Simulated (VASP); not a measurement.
Wanted: the native input for a VASP 6.6.1 run.

```
Task                   : single point
Functional             : PBEsol
Potentials or basis    : VASP PAW PBE potentials, release 64 (V_sv)
Cutoff                 : 500 eV
k mesh                 : 14 × 14 × 14
Occupations            : fermi-dirac, width 0.08 eV
Spin                   : no spin polarisation
Dipole correction      : no
Further INCAR settings : ALGO = Normal; EDIFF = 1e-06; NBANDS = 20
```

The structure of V lies in POSCAR:

```
V
1.0
    0.0000000000      2.4582703049      2.4582703049
    2.4582703049      0.0000000000      2.4582703049
    2.4582703049      2.4582703049      0.0000000000
V
2
Direct
   -0.1250000000     -0.1250000000     -0.1250000000
    0.1250000000      0.1250000000      0.1250000000
```

This isn't the form of V at room conditions, which is bcc.

The input as run:

INCAR

```
SYSTEM = V
PREC     = Accurate       ! precision mode
ENCUT    = 500            ! plane-wave cutoff, eV
EDIFF    = 1E-6           ! SCF threshold, eV
ISMEAR   = -1             ! smearing method
SIGMA    = 0.08           ! smearing width, eV
LREAL    = .FALSE.        ! projectors in reciprocal space
LASPH    = .TRUE.         ! aspherical terms in the spheres
NELM     = 120            ! most SCF steps
ALGO     = Normal         ! electronic algorithm
ISIF     = 2              ! what is computed and relaxed
LWAVE    = .FALSE.        ! write WAVECAR
LCHARG   = .FALSE.        ! write CHGCAR
GGA      = PS             ! functional
NBANDS   = 20             ! bands
GGA_COMPAT= .FALSE.
```

KPOINTS

```
regular mesh
0
G
  14 14 14
  0 0 0
```

Potentials or basis: VASP PAW PBE potentials, release 64 (V_sv).

Launch:

```sh
$ cat potpaw_PBE.64/V_sv/POTCAR > POTCAR
$ mpirun -np 1 vasp_std > vasp.out
```

It gave:

- Pressure: 17.8 GPa
- Band gap on the k mesh: zero (bands 13 and 14 overlap by 1.78 eV)

Caveat: the cell stands under pressure; the PAW data sets were made with another functional, which shifts forces and pressure a little.

Wall time 45 s on 1 thread of Intel Xeon 8481C, on a shared host, peak memory 0.18 GiB.
